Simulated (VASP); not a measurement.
A run of VASP 6.6.1 is set up as follows.

File INCAR:

```
SYSTEM = ScAl5
PREC = Accurate
ENCUT = 520
EDIFF = 1E-6
ISMEAR = 0
SIGMA = 0.1
LREAL = .False.
LASPH = .True.
NELM = 100
ALGO = Fast
ISIF = 2
LWAVE = .False.
LCHARG = .False.
GGA = PE
NBANDS = 22
```

Contents of KPOINTS:

```
Automatic mesh
0
Gamma
  6 6 2
  0 0 0
```

POSCAR

```
ScAl5
1.0
    2.9669440791     -0.0000000030      0.0000000000
   -1.4834720369      2.5694489456      0.0000000000
    0.0000000000      0.0000000000     14.0915215609
Sc Al
1 5
Direct
    0.6666666667      0.3333333333      0.5000000000
    0.3333333333      0.6666666667      0.6729645468
    0.3333333333      0.6666666667      0.0000000000
    0.3333333333      0.6666666667      0.3270354532
    0.6666666667      0.3333333333      0.8332817075
    0.6666666667      0.3333333333      0.1667182925
```

Potentials or basis: VASP PAW PBE potentials, release 64 (Sc_sv, Al).

Launch:

```bash
$ cat potpaw_PBE.64/Sc_sv/POTCAR potpaw_PBE.64/Al/POTCAR > POTCAR
$ mpirun -np 1 vasp_std > vasp.out
```

Predict the largest force.

0.013 eV/Å.

Predict the pressure.

0.1 GPa.

Estimate the band gap on the k mesh.

zero (bands 13 and 14 overlap by 3.27 eV).

Forces on the atoms (eV/Å):
```
Sc   0.000  0.000  0.000
Al   0.000  0.000  0.013
Al   0.000  0.000  0.000
Al   0.000  0.000 -0.013
Al   0.000  0.000  0.002
Al   0.000  0.000 -0.002
```

Caveat: the k points lie up to 0.41 Å⁻¹ apart, too coarse for converged energies and pressures of a metal.

The PBE single point behind this (6 atoms in its input) took 35 s (wall time) on one MPI rank of AMD EPYC 9R45 (Zen 5). The host was shared with other jobs.
